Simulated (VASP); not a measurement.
# Si5Ge7 (an interface model) in VASP: notebook

Runs on Si5Ge7 (an interface model). Level: PBEsol. Tasks: single point.

Everything below comes from runs of VASP 6.6.1. Logs are shortened: lines on timing, memory, paths and dates and some standing lists are left out, and cuts for length are marked.

## (1) The cell of the first run

The cell holds layers of an interface, 12 atoms: a = 3.842 Å, b = 3.842 Å, c = 16.985 Å, α = 90.00°, β = 90.00°, γ = 90.00°.

## (2) Single point, PBEsol

INCAR reads:

```
SYSTEM = Si5Ge7
  ALGO = Normal
  EDIFF = 1E-6
  ENCUT = 410
  GGA = PS
  GGA_COMPAT = .False.
  ISIF = 2
  ISMEAR = -1
  LASPH = .True.
  LCHARG = .False.
  LREAL = .False.
  LWAVE = .False.
  NBANDS = 71
  NELM = 120
  PREC = Accurate
  SIGMA = 0.05
```

KPOINTS reads:

```
k-points
0
Gamma
  6 6 1
  0 0 0
```

POSCAR reads:

```
Si5Ge7
1.0
    2.7163950000      2.7163950000      0.0000000000
   -2.7163950000      2.7163950000      0.0000000000
    0.0000000000      0.0000000000     16.9850476260
Si Ge
5 7
Direct
    0.0000000000      0.0000000000      0.9980890000
    0.0000000000      0.0000000000      0.3170520000
    0.5000000000      0.0000000000      0.0776540000
    0.0000000000      0.5000000000      0.2374760000
    0.5000000000      0.5000000000      0.1575650000
    0.0000000000      0.0000000000      0.6575880000
    0.5000000000      0.0000000000      0.3996170000
    0.5000000000      0.0000000000      0.7435260000
    0.0000000000      0.5000000000      0.5716470000
    0.0000000000      0.5000000000      0.9155370000
    0.5000000000      0.5000000000      0.4857840000
    0.5000000000      0.5000000000      0.8293820000
```

Potentials or basis: VASP PAW PBE potentials, release 64 (Si, Ge_d).

Command:

```
cat potpaw_PBE.64/Si/POTCAR potpaw_PBE.64/Ge_d/POTCAR > POTCAR
mpirun -np 1 vasp_std > vasp.out
```

OUTCAR:

```text
SYSTEM = Si5Ge7
   EDIFF = 1E-6
   ENCUT = 410
   GGA = PS
   ISIF = 2
   ISMEAR = -1
   LASPH = .True.
   LREAL = .False.
   NELM = 120
   PREC = Accurate

 ion  position               nearest neighbor table
   1  0.000  0.000  0.998-   3 2.35   3 2.35  10 2.38  10 2.38
   2  0.000  0.000  0.317-   4 2.35   4 2.35   7 2.38   7 2.38
   3  0.500  0.000  0.078-   1 2.35   1 2.35   5 2.35   5 2.35
   4  0.000  0.500  0.237-   2 2.35   2 2.35   5 2.35   5 2.35
   5  0.500  0.500  0.158-   3 2.35   3 2.35   4 2.35   4 2.35
   6  0.000  0.000  0.658-   8 2.41   8 2.41   9 2.41   9 2.41
   7  0.500  0.000  0.400-   2 2.38   2 2.38  11 2.41  11 2.41
   8  0.500  0.000  0.744-  12 2.41  12 2.41   6 2.41   6 2.41
   9  0.000  0.500  0.572-  11 2.41  11 2.41   6 2.41   6 2.41
  10  0.000  0.500  0.916-   1 2.38   1 2.38  12 2.41  12 2.41
  11  0.500  0.500  0.486-   9 2.41   9 2.41   7 2.41   7 2.41
  12  0.500  0.500  0.829-   8 2.41   8 2.41  10 2.41  10 2.41

  LATTYP: Found a simple tetragonal cell.
 ALAT       =     3.8415626498
 C/A-ratio  =     4.4213902452

  Lattice vectors:

 A1 = (   2.7163950000,   2.7163950000,   0.0000000000)
 A2 = (  -2.7163950000,   2.7163950000,   0.0000000000)
 A3 = (   0.0000000000,   0.0000000000,  16.9850476260)

Analysis of symmetry for initial positions (statically):
=====================================================================
 Subroutine PRICEL returns:
 Original cell was already a primitive cell.

 Routine SETGRP: Setting up the symmetry group for a
 simple tetragonal supercell.

 Subroutine GETGRP returns: Found  4 space group operations
 (whereof  4 operations were pure point group operations)
 out of a pool of 16 trial point group operations.

The static configuration has the point symmetry C_2v.

Analysis of symmetry for dynamics (positions and initial velocities):
=====================================================================
 Subroutine PRICEL returns:
 Original cell was already a primitive cell.

 Routine SETGRP: Setting up the symmetry group for a
 simple tetragonal supercell.

 Subroutine GETGRP returns: Found  4 space group operations
 (whereof  4 operations were pure point group operations)
 out of a pool of 16 trial point group operations.

The dynamic configuration has the point symmetry C_2v.

 Subroutine INISYM returns: Found  4 space group operations
 (whereof  4 operations are pure point group operations),
[... 116 lines left out ...]
   TEBEG  =    0.0;   TEEND  =   0.0 temperature during run
   PSTRESS=    0.0 pullay stress
   NELECT =     118.0000    total number of electrons
   NUPDOWN=      -1.0000    fix difference up-down
   EMIN   =  10.00;   EMAX   =-10.00  energy-range for DOS
   EFERMI =   0.00;   METHOD = LEGACY
   ISMEAR =    -1;   SIGMA  =   0.05  broadening in eV -4-tet -1-fermi 0-gaus
   EFERMI_NEDOS =   21; number of points for ismear=-14 and -15
   IALGO  =     38    algorithm
   IMIX   =      4    mixing-type and parameters
     AMIX     =   0.40;   BMIX     =  1.00
     AMIX_MAG =   1.60;   BMIX_MAG =  1.00
  volume/ion in A,a.u.               =      20.89       140.96
  Fermi-wavevector in a.u.,A,eV,Ry     =   1.273526  2.406616 22.066875  1.621870
  Thomas-Fermi vector in A             =   2.406345
   LORBIT       =      0    0 simple, 1 ext, 2 COOP (PROOUT), +10 PAW based schemes
   GGA     = PS    functional components
   LHFCALC =     F    Hartree Fock is set to
   AEXX    =    0.0000 exact exchange contribution
   IVDW    =     0    specifies the selected vdW correction
   LEPSILON=     F    determine dielectric tensor
   LRPA    =     F    only Hartree local field effects (RPA)
 non-spin polarized calculation
  energy-cutoff  :      410.00
  volume of cell :      250.66
 maximum number of plane-waves:      4747
 NGX is ok and might be reduce to    28
   NGX = 13   NGY = 13   NGZ = 57

 number of electron     118.0000063 magnetization

 Free energy of the ion-electron system (eV)
  ---------------------------------------------------
  ext. energy  EPLUGINS =         0.00000000
  ---------------------------------------------------
  free energy    TOTEN  =       -62.92399185 eV

  energy without entropy =      -62.91668648  energy(sigma->0) =      -62.92033916

 E-fermi :   5.7944     XC(G=0): -10.0483

 val. band max:        5.7040467685   @ k =   0.0000   0.0000   0.0000
 cond. band min:       5.9244356021   @ k =   0.5000   0.5000   0.0000
 fundamental gap:      0.2203888335
 Fermi energy:         5.7943529977

 k-point     1 :       0.0000    0.0000    0.0000
  band No.  band energies     occupation
      1     -19.1118      2.00000
      2     -19.1118      2.00000
      3     -19.0935      2.00000
      4     -19.0935      2.00000
      5     -19.0739      2.00000
      6     -19.0736      2.00000
[... 1173 lines left out ...]
     70       8.1169      0.00000
     71       8.3390      0.00000

------------------------ aborting loop because EDIFF is reached ----------------------------------------

  FORCE on cell =-STRESS in cart. coord.  units (eV):
  Direction    XX          YY          ZZ          XY          YZ          ZX
  --------------------------------------------------------------------------------------
  -------------------------------------------------------------------------------------
  Total        5.9517767      5.9517767     -0.3374966      0.0005671      0.0000000      0.0000000
  in kB       38.0429863     38.0429863     -2.1572349      0.0036249      0.0000000      0.0000000
  external PRESSURE =      24.6429126 kB  Pullay stress =       0.0000000 kB

 VOLUME and BASIS-vectors are now :
 -----------------------------------------------------------------------------
  energy-cutoff  :      410.00
  volume of cell :      250.66
      direct lattice vectors                 reciprocal lattice vectors
     2.716395000  2.716395000  0.000000000     0.184067487  0.184067487  0.000000000
    -2.716395000  2.716395000  0.000000000    -0.184067487  0.184067487  0.000000000
     0.000000000  0.000000000 16.985047626     0.000000000  0.000000000  0.058875313

 POSITION                                       TOTAL-FORCE (eV/Angst)
 -----------------------------------------------------------------------------------
      0.00000      0.00000     16.95259        -0.000000     -0.000000     -0.005346
      0.00000      0.00000      5.38514        -0.000000     -0.000000      0.005770
      1.35820      1.35820      1.31896        -0.000000     -0.000000     -0.002624
     -1.35820      1.35820      4.03354        -0.000000     -0.000000      0.004283
      0.00000      2.71639      2.67625        -0.000000     -0.000000      0.000216
      0.00000      0.00000     11.16916        -0.000000     -0.000000     -0.001347
      1.35820      1.35820      6.78751        -0.000000     -0.000000     -0.001952
      1.35820      1.35820     12.62882        -0.000000      0.000000     -0.001407
     -1.35820      1.35820      9.70945        -0.000000     -0.000000      0.000555
     -1.35820      1.35820     15.55044        -0.000000     -0.000000      0.001466
      0.00000      2.71639      8.25106         0.000000      0.000000      0.000430
      0.00000      2.71639     14.08709        -0.000000     -0.000000     -0.000044
 -----------------------------------------------------------------------------------
    total drift:                                0.000000      0.000000     -0.000089

  FREE ENERGIE OF THE ION-ELECTRON SYSTEM (eV)
  ---------------------------------------------------
  free  energy   TOTEN  =       -62.9239918464 eV

  energy  without entropy=      -62.9166864817  energy(sigma->0) =      -62.92033916
```

OSZICAR:

```text
N       E                     dE             d eps       ncg     rms          rms(c)
DAV:   1     0.136553905364E+04    0.13655E+04   -0.45814E+04  2879   0.341E+03
DAV:   2     0.212846692672E+03   -0.11527E+04   -0.11114E+04  2272   0.100E+03
DAV:   3    -0.417447367250E+02   -0.25459E+03   -0.24611E+03  2460   0.235E+02
DAV:   4    -0.634137393253E+02   -0.21669E+02   -0.21401E+02  2682   0.788E+01
DAV:   5    -0.640801380906E+02   -0.66640E+00   -0.66438E+00  2650   0.155E+01    0.103E+01
DAV:   6    -0.632851743033E+02    0.79496E+00   -0.51596E-01  2979   0.413E+00    0.593E+00
DAV:   7    -0.629144342117E+02    0.37074E+00   -0.69596E-01  2483   0.615E+00    0.555E-01
DAV:   8    -0.629218068900E+02   -0.73727E-02   -0.77054E-02  2779   0.479E+00    0.393E-01
DAV:   9    -0.629235353489E+02   -0.17285E-02   -0.12413E-02  2865   0.928E-01    0.114E-01
DAV:  10    -0.629239022837E+02   -0.36693E-03   -0.12272E-03  2532   0.708E-01    0.653E-02
DAV:  11    -0.629239647056E+02   -0.62422E-04   -0.27499E-04  2985   0.507E-01    0.273E-02
DAV:  12    -0.629239908191E+02   -0.26113E-04   -0.13746E-04  3187   0.146E-01    0.805E-03
DAV:  13    -0.629239909962E+02   -0.17704E-06   -0.14756E-05  3049   0.679E-02    0.375E-03
DAV:  14    -0.629239918464E+02   -0.85022E-06   -0.81386E-06  2110   0.421E-02
   1 F= -.62923992E+02 E0= -.62920339E+02  d E =-.730536E-02
```

stdout:

```text
POSCAR found type information on POSCAR SiGe
 POSCAR found :  2 types and      12 ions
 scaLAPACK will be used
 -----------------------------------------------------------------------------
|                                                                             |
|                                                                             |
|     You enforced a specific xc type in the INCAR file but a different       |
|     I HOPE YOU KNOW WHAT YOU ARE DOING!                                     |
|                                                                             |
 -----------------------------------------------------------------------------

 LDA part: xc-table for (Slater+PW92), standard interpolation
 POSCAR, INCAR and KPOINTS ok, starting setup
 FFT: planning ... GRIDC
 FFT: planning ... GRID_SOFT
 FFT: planning ... GRID
 WAVECAR not read
 entering main loop
```

It took 6.4 min on 1 thread of Oxide Virtual Turin-like, shared host; peak memory 0.32 GiB.

Results:

```
Free energy            : -62.9240 eV
Pressure               : 2.5 GPa
Largest force          : 0.006 eV/Å
Band gap on the k mesh : 0.22 eV (least direct gap 0.23 eV)
```

Forces in eV/Å, atoms in the order of the input:
```
Si   0.000  0.000 -0.005
Si   0.000  0.000  0.006
Si   0.000  0.000 -0.003
Si   0.000  0.000  0.004
Si   0.000  0.000  0.000
Ge   0.000  0.000 -0.001
Ge   0.000  0.000 -0.002
Ge   0.000  0.000 -0.001
Ge   0.000  0.000  0.001
Ge   0.000  0.000  0.001
Ge   0.000  0.000  0.000
Ge   0.000  0.000  0.000
```

Caveat: semilocal functionals underestimate gaps, and a narrow one can read as zero; the PAW data sets were made with another functional, which shifts forces and pressure a little.

## (3) Single point, PBEsol

This run uses another cell than the first one, of 20.96 Å³/atom.

INCAR reads:

```
SYSTEM = Si5Ge7
PREC = Accurate
ENCUT = 410
EDIFF = 1E-6
ISMEAR = -1
SIGMA = 0.05
LREAL = .False.
LASPH = .True.
NELM = 120
ALGO = Normal
ISIF = 2
LWAVE = .False.
LCHARG = .False.
GGA = PS
NBANDS = 71
GGA_COMPAT = .False.
```

KPOINTS reads:

```
regular mesh
0
Gamma
  6 6 1
  0 0 0
```

POSCAR reads:

```
Si5Ge7
1.0
    2.7163950000      2.7163950000      0.0000000000
   -2.7163950000      2.7163950000      0.0000000000
    0.0000000000      0.0000000000     17.0419510000
Si Ge
5 7
Direct
    0.0000000000      0.0000000000      0.0000000000
    0.0000000000      0.0000000000      0.3187890000
    0.5000000000      0.0000000000      0.0796970000
    0.0000000000      0.5000000000      0.2390920000
    0.5000000000      0.5000000000      0.1593950000
    0.0000000000      0.0000000000      0.6562780000
    0.5000000000      0.0000000000      0.3984860000
    0.5000000000      0.0000000000      0.7422080000
    0.0000000000      0.5000000000      0.5703470000
    0.0000000000      0.5000000000      0.9140690000
    0.5000000000      0.5000000000      0.4844170000
    0.5000000000      0.5000000000      0.8281390000
```

Potentials or basis: VASP PAW PBE potentials, release 64 (Si, Ge_d).

Command:

```
cat potpaw_PBE.64/Si/POTCAR potpaw_PBE.64/Ge_d/POTCAR > POTCAR
mpirun -np 1 vasp_std > vasp.out
```

Run time: 3.9 min. Hardware: 1 thread of Oxide Virtual Turin-like, shared host; peak memory 0.33 GiB.

Results (log left out):

```
Free energy            : -62.8996 eV
Pressure               : 2.2 GPa
Largest force          : 0.427 eV/Å
Band gap on the k mesh : 0.18 eV (least direct gap 0.21 eV)
```

Forces in eV/Å, atoms in the order of the input:
```
Si   0.000  0.000 -0.384
Si   0.000  0.000 -0.368
Si   0.000  0.000 -0.105
Si   0.000  0.000  0.002
Si   0.000  0.000  0.001
Ge   0.000  0.000  0.013
Ge   0.000  0.000  0.325
Ge   0.000  0.000 -0.006
Ge   0.000  0.000 -0.018
Ge   0.000  0.000  0.427
Ge   0.000  0.000  0.091
Ge   0.000  0.000  0.021
```

Stress tensor (GPa, compression positive):
```
 3.64  0.34  0.00
 0.34  3.64  0.00
 0.00  0.00 -0.70
```

Levels at points of the mesh, in eV from the valence-band top:
| k point | band 55 | band 56 | band 57 | band 58 | band 59 | band 60 | band 61 | band 62 | band 63 | band 64 |
| --- | --- | --- | --- | --- | --- | --- | --- | --- | --- | --- |
| (0.00, 0.00, 0.00) | -1.34 | -1.25 | -0.48 | -0.07 | 0.00 | 0.21 | 0.25 | 0.86 | 0.87 | 1.23 |
| (0.50, 0.00, 0.00) | -1.81 | -1.26 | -1.20 | -1.12 | -1.11 | 1.03 | 1.15 | 1.31 | 1.40 | 2.07 |
| (0.00, 0.50, 0.00) | -1.77 | -1.67 | -1.14 | -1.12 | -1.10 | 1.01 | 1.17 | 1.29 | 1.39 | 2.00 |
| (0.50, 0.50, 0.00) | -3.98 | -3.42 | -3.42 | -3.39 | -3.39 | 0.18 | 0.18 | 0.27 | 0.38 | 1.98 |

Caveat: semilocal functionals underestimate gaps, and a narrow one can read as zero; the PAW data sets were made with another functional, which shifts forces and pressure a little.
